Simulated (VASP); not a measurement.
# CdInI3 (Pm-3m) in VASP: single point with PBE

Aim: the single point of CdInI3 with PBE.

Everything below comes from runs of VASP 6.6.1. Logs are shortened: lines on timing, memory, paths and dates and some standing lists are left out, and cuts for length are marked.

## (1) The cell of the first run

It takes space group Pm-3m (No. 221, cubic). The conventional cell has a = 5.961 Å, b = 5.961 Å, c = 5.961 Å, α = 90.00°, β = 90.00°, γ = 90.00°. Cd (site symmetry m-3m) has 12 I at 4.21 Å and 8 In at 5.16 Å within 5.5 Å. In (site symmetry m-3m) has 6 I at 2.98 Å within 3.9 Å. I (site symmetry 4/mmm) has 2 In at 2.98 Å within 3.9 Å. I (site symmetry 4/mmm) has 2 In at 2.98 Å within 3.9 Å.

## (2) Single point, PBE

INCAR

```
SYSTEM = CdInI3
PREC = Accurate
ENCUT = 500
EDIFF = 1E-6
ISMEAR = 0
SIGMA = 0.2
LREAL = .FALSE.
LASPH = .TRUE.
NELM = 120
ALGO = Normal
ISIF = 2
LWAVE = .FALSE.
LCHARG = .FALSE.
GGA = PE
NBANDS = 57
GGA_COMPAT = .FALSE.
```

KPOINTS

```
regular mesh
0
G
  4 4 2
  0 0 0
```

POSCAR

```
CdInI3
1.0
    5.9605240485      0.0000000000      0.0000000000
    0.0000000000      5.9605240485      0.0000000000
    0.0000000000      0.0000000000     11.9210480970
Cd In I
2 2 6
Direct
    0.5000000000      0.5000000000      0.2500000000
    0.5000000000      0.5000000000      0.7500000000
    0.0000000000      0.0000000000      0.0000000000
    0.0000000000      0.0000000000      0.5000000000
    0.5000000000      0.0000000000      0.0000000000
    0.5000000000      0.0000000000      0.5000000000
    0.0000000000      0.5000000000      0.0000000000
    0.0000000000      0.5000000000      0.5000000000
    0.0000000000      0.0000000000      0.2500000000
    0.0000000000      0.0000000000      0.7500000000
```

Potentials or basis: VASP PAW PBE potentials, release 64 (Cd, In_d, I).

Run with:

```bash
cat potpaw_PBE.64/Cd/POTCAR potpaw_PBE.64/In_d/POTCAR potpaw_PBE.64/I/POTCAR > POTCAR
mpirun -np 1 vasp_std > vasp.out
```

OUTCAR:

```text
SYSTEM = CdInI3
   PREC = Accurate
   ENCUT = 500
   EDIFF = 1E-6
   ISMEAR = 0
   LREAL = .FALSE.
   LASPH = .TRUE.
   NELM = 120
   ISIF = 2
   GGA = PE

 ion  position               nearest neighbor table
   1  0.500  0.500  0.250-
   2  0.500  0.500  0.750-
   3  0.000  0.000  0.000-   5 2.98   7 2.98   9 2.98  10 2.98   7 2.98   5 2.98
   4  0.000  0.000  0.500-   6 2.98   8 2.98   9 2.98  10 2.98   8 2.98   6 2.98
   5  0.500  0.000  0.000-   3 2.98   3 2.98
   6  0.500  0.000  0.500-   4 2.98   4 2.98
   7  0.000  0.500  0.000-   3 2.98   3 2.98
   8  0.000  0.500  0.500-   4 2.98   4 2.98
   9  0.000  0.000  0.250-   3 2.98   4 2.98
  10  0.000  0.000  0.750-   3 2.98   4 2.98

  LATTYP: Found a simple tetragonal cell.
 ALAT       =     5.9605240485
 C/A-ratio  =     2.0000000000

  Lattice vectors:

 A1 = (   5.9605240485,   0.0000000000,   0.0000000000)
 A2 = (   0.0000000000,   5.9605240485,   0.0000000000)
 A3 = (   0.0000000000,   0.0000000000,  11.9210480970)

Analysis of symmetry for initial positions (statically):
=====================================================================
 Subroutine PRICEL returns following result:

  LATTYP: Found a simple cubic cell.
 ALAT       =     5.9605240485

  Lattice vectors:

 A1 = (   5.9605240485,   0.0000000000,   0.0000000000)
 A2 = (   0.0000000000,   5.9605240485,   0.0000000000)
 A3 = (   0.0000000000,   0.0000000000,   5.9605240485)

   2 primitive cells build up your supercell.

 Routine SETGRP: Setting up the symmetry group for a
 simple tetragonal supercell.

 Subroutine GETGRP returns: Found 16 space group operations
 (whereof 16 operations were pure point group operations)
 out of a pool of 16 trial point group operations.

The static configuration has the point symmetry D_4h.

Analysis of symmetry for dynamics (positions and initial velocities):
=====================================================================
 Subroutine PRICEL returns following result:

  LATTYP: Found a simple cubic cell.
 ALAT       =     5.9605240485

  Lattice vectors:

 A1 = (   5.9605240485,   0.0000000000,   0.0000000000)
 A2 = (   0.0000000000,   5.9605240485,   0.0000000000)
 A3 = (   0.0000000000,   0.0000000000,   5.9605240485)

   2 primitive cells build up your supercell.

 Routine SETGRP: Setting up the symmetry group for a
 simple tetragonal supercell.

 Subroutine GETGRP returns: Found 16 space group operations
 (whereof 16 operations were pure point group operations)
 out of a pool of 16 trial point group operations.

The dynamic configuration has the point symmetry D_4h.

 Subroutine INISYM returns: Found 16 space group operations
 (whereof 16 operations are pure point group operations),
 and found     2 'primitive' translations

----------------------------------------------------------------------------------------

                                     Primitive cell

  volume of cell :     211.7646

  direct lattice vectors                    reciprocal lattice vectors
     5.960524048  0.000000000  0.000000000     0.167770483  0.000000000  0.000000000
     0.000000000  5.960524048  0.000000000     0.000000000  0.167770483  0.000000000
     0.000000000  0.000000000  5.960524048     0.000000000  0.000000000  0.167770483

  length of vectors
     5.960524048  5.960524048  5.960524048     0.167770483  0.167770483  0.167770483

  position of ions in fractional coordinates (direct lattice)
     0.500000000  0.500000000  0.500000000
     0.000000000  0.000000000  0.000000000
     0.500000000  0.000000000  0.000000000
     0.000000000  0.500000000  0.000000000
     0.000000000  0.000000000  0.500000000

  ion indices of the primitive-cell ions
   primitive index   ion index
                 1           1
                 2           3
                 3           5
                 4           7
                 5           9

----------------------------------------------------------------------------------------

 KPOINTS: regular mesh

Automatic generation of k-mesh.
 Grid dimensions read from file:
 generate k-points for:    4    4    2

 Generating k-lattice:

  Cartesian coordinates                     Fractional coordinates (reciprocal lattice)
     0.041942621  0.000000000  0.000000000     0.250000000  0.000000000  0.000000000
     0.000000000  0.041942621  0.000000000     0.000000000  0.250000000  0.000000000
     0.000000000  0.000000000  0.041942621     0.000000000  0.000000000  0.500000000

  Length of vectors
     0.041942621  0.041942621  0.041942621

  Shift w.r.t. Gamma in fractional coordinates (k-lattice)
     0.000000000  0.000000000  0.000000000

 Subroutine IBZKPT returns following result:
 ===========================================

 Found     12 irreducible k-points:

 Following reciprocal coordinates:
            Coordinates               Weight
  0.000000  0.000000  0.000000      1.000000
  0.250000  0.000000  0.000000      4.000000
  0.500000  0.000000  0.000000      2.000000
  0.250000  0.250000  0.000000      4.000000
  0.500000  0.250000  0.000000      4.000000
  0.500000  0.500000  0.000000      1.000000
  0.000000  0.000000  0.500000      1.000000
  0.250000  0.000000  0.500000      4.000000
  0.500000  0.000000  0.500000      2.000000
  0.250000  0.250000  0.500000      4.000000
  0.500000  0.250000  0.500000      4.000000
  0.500000  0.500000  0.500000      1.000000
   k-points           NKPTS =     12   k-points in BZ     NKDIM =     12   number of bands    NBANDS=     57
   number of dos      NEDOS =    301   number of ions     NIONS =     10
   total plane-waves  NPLWV = 207360
   dimension x,y,z NGX =    48 NGY =   48 NGZ =   90
   dimension x,y,z NGXF=    96 NGYF=   96 NGZF=  180
   ions per type =               2   2   6
   NGX,Y,Z   is equivalent  to a cutoff of  13.39, 13.39, 12.55 a.u.
   NGXF,Y,Z  is equivalent  to a cutoff of  26.78, 26.78, 25.10 a.u.
 SYSTEM =  CdInI3
   PREC   = accura    normal or accurate (medium, high low for compatibility)
   ISTART =      0    job   : 0-new  1-cont  2-samecut
   ICHARG =      2    charge: 1-file 2-atom 10-const
   ISPIN  =      1    spin polarized calculation?
   LNONCOLLINEAR =      F non collinear calculations
   LSORBIT =      F    spin-orbit coupling
   LASPH  =      T    aspherical Exc in radial PAW
   ENCUT  =  500.0 eV  36.75 Ry    6.06 a.u.  10.87 10.87 21.73*2*pi/ulx,y,z
   NELM   =    120;   NELMIN=  2; NELMDL= -5     # of ELM steps
   EDIFF  = 0.1E-05   stopping-criterion for ELM
   LREAL  =      F    real-space projection
[... 7 lines left out ...]
   TEBEG  =    0.0;   TEEND  =   0.0 temperature during run
   PSTRESS=    0.0 pullay stress
   NELECT =      92.0000    total number of electrons
   NUPDOWN=      -1.0000    fix difference up-down
   EMIN   =  10.00;   EMAX   =-10.00  energy-range for DOS
   EFERMI =   0.00;   METHOD = LEGACY
   ISMEAR =     0;   SIGMA  =   0.20  broadening in eV -4-tet -1-fermi 0-gaus
   EFERMI_NEDOS =   21; number of points for ismear=-14 and -15
   IALGO  =     38    algorithm
   IMIX   =      4    mixing-type and parameters
     AMIX     =   0.40;   BMIX     =  1.00
     AMIX_MAG =   1.60;   BMIX_MAG =  1.00
  volume/ion in A,a.u.               =      42.35       285.81
  Fermi-wavevector in a.u.,A,eV,Ry     =   0.984109  1.859695 13.176829  0.968470
  Thomas-Fermi vector in A             =   2.115317
   LORBIT       =      0    0 simple, 1 ext, 2 COOP (PROOUT), +10 PAW based schemes
   GGA     = PE    functional components
   LHFCALC =     F    Hartree Fock is set to
   AEXX    =    0.0000 exact exchange contribution
   IVDW    =     0    specifies the selected vdW correction
   LEPSILON=     F    determine dielectric tensor
   LRPA    =     F    only Hartree local field effects (RPA)
 non-spin polarized calculation
 Gauss-broadening in eV      SIGMA  =   0.20
  energy-cutoff  :      500.00
  volume of cell :      423.53
 maximum number of plane-waves:     10872
 NGX is ok and might be reduce to    48

 number of electron      92.0000028 magnetization

 Free energy of the ion-electron system (eV)
  ---------------------------------------------------
  ext. energy  EPLUGINS =         0.00000000
  ---------------------------------------------------
  free energy    TOTEN  =       -17.67813016 eV

  energy without entropy =      -17.56350659  energy(sigma->0) =      -17.62081837

 E-fermi :   1.8490     XC(G=0):  -7.8825

 val. band max:        1.8393519507   @ k =   0.0000   0.0000   0.0000
 cond. band min:       2.0279420748   @ k =   0.2500   0.0000   0.5000
 fundamental gap:      0.1885901241
 Fermi energy:         1.8490348219

 k-point     1 :       0.0000    0.0000    0.0000
  band No.  band energies     occupation
      1     -12.8982      2.00000
      2     -12.8982      2.00000
      3     -12.8980      2.00000
      4     -12.8440      2.00000
      5     -12.7114      2.00000
      6     -12.7114      2.00000
[... 49 lines left out ...]
     56       7.1778      0.00000
     57       7.1778      0.00000

 k-point     2 :       0.2500    0.0000    0.0000
  band No.  band energies     occupation
      1     -12.8981      2.00000
      2     -12.8817      2.00000
      3     -12.8713      2.00000
      4     -12.8310      2.00000
      5     -12.7123      2.00000
      6     -12.7114      2.00000
[... 49 lines left out ...]
     56       6.9853      0.00000
     57       7.3165      0.00000

 k-point     3 :       0.5000    0.0000    0.0000
  band No.  band energies     occupation
      1     -12.8980      2.00000
      2     -12.8728      2.00000
      3     -12.8440      2.00000
      4     -12.8098      2.00000
      5     -12.7132      2.00000
      6     -12.7114      2.00000
[... 474 lines left out ...]
      1     -12.8561      2.00000
      2     -12.8561      2.00000
      3     -12.8265      2.00000
      4     -12.8265      2.00000
      5     -12.7123      2.00000
      6     -12.7123      2.00000
[... 49 lines left out ...]
     56       6.5115      0.00000
     57       6.6951      0.00000

 k-point    12 :       0.5000    0.5000    0.5000
  band No.  band energies     occupation
      1     -12.8419      2.00000
      2     -12.8419      2.00000
      3     -12.8098      2.00000
      4     -12.8098      2.00000
      5     -12.7132      2.00000
      6     -12.7132      2.00000
[... 49 lines left out ...]
     56       6.4462      0.00000
     57       6.4528      0.00000

------------------------ aborting loop because EDIFF is reached ----------------------------------------

  FORCE on cell =-STRESS in cart. coord.  units (eV):
  Direction    XX          YY          ZZ          XY          YZ          ZX
  --------------------------------------------------------------------------------------
  -------------------------------------------------------------------------------------
  Total        0.2025919      0.2025919      0.2010252      0.0000000     -0.0000000     -0.0000000
  in kB        0.7663891      0.7663891      0.7604625      0.0000000     -0.0000000     -0.0000000
  external PRESSURE =       0.7644136 kB  Pullay stress =       0.0000000 kB

 VOLUME and BASIS-vectors are now :
 -----------------------------------------------------------------------------
  energy-cutoff  :      500.00
  volume of cell :      423.53
      direct lattice vectors                 reciprocal lattice vectors
     5.960524048  0.000000000  0.000000000     0.167770483  0.000000000  0.000000000
     0.000000000  5.960524048  0.000000000     0.000000000  0.167770483  0.000000000
     0.000000000  0.000000000 11.921048097     0.000000000  0.000000000  0.083885242

 POSITION                                       TOTAL-FORCE (eV/Angst)
 -----------------------------------------------------------------------------------
      2.98026      2.98026      2.98026         0.000000      0.000000     -0.000000
      2.98026      2.98026      8.94079        -0.000000     -0.000000     -0.000000
      0.00000      0.00000      0.00000        -0.000000     -0.000000     -0.000000
      0.00000      0.00000      5.96052        -0.000000     -0.000000     -0.000000
      2.98026      0.00000      0.00000        -0.000000     -0.000000      0.000000
      2.98026      0.00000      5.96052        -0.000000     -0.000000     -0.000000
      0.00000      2.98026      0.00000        -0.000000     -0.000000      0.000000
      0.00000      2.98026      5.96052        -0.000000     -0.000000     -0.000000
      0.00000      0.00000      2.98026        -0.000000     -0.000000     -0.000000
      0.00000      0.00000      8.94079        -0.000000     -0.000000     -0.000000
 -----------------------------------------------------------------------------------
    total drift:                                0.000000     -0.000000      0.000000

  FREE ENERGIE OF THE ION-ELECTRON SYSTEM (eV)
  ---------------------------------------------------
  free  energy   TOTEN  =       -17.6781301635 eV

  energy  without entropy=      -17.5635065851  energy(sigma->0) =      -17.62081837
```

Wall time 4.6 min (1 thread of Intel Xeon (Emerald Rapids), shared host); peak memory 0.62 GiB.

What came out:

| Item | Value |
| --- | --- |
| Free energy | -17.6781 eV |
| Pressure | 0.1 GPa |
| Band gap on the k mesh | zero (bands 46 and 47 overlap by 0.07 eV) |

Caveat: spin-orbit coupling is left out, which moves the levels of the heavy elements.

The gap in the log of VASP goes by the Fermi energy; the results here count the filled bands.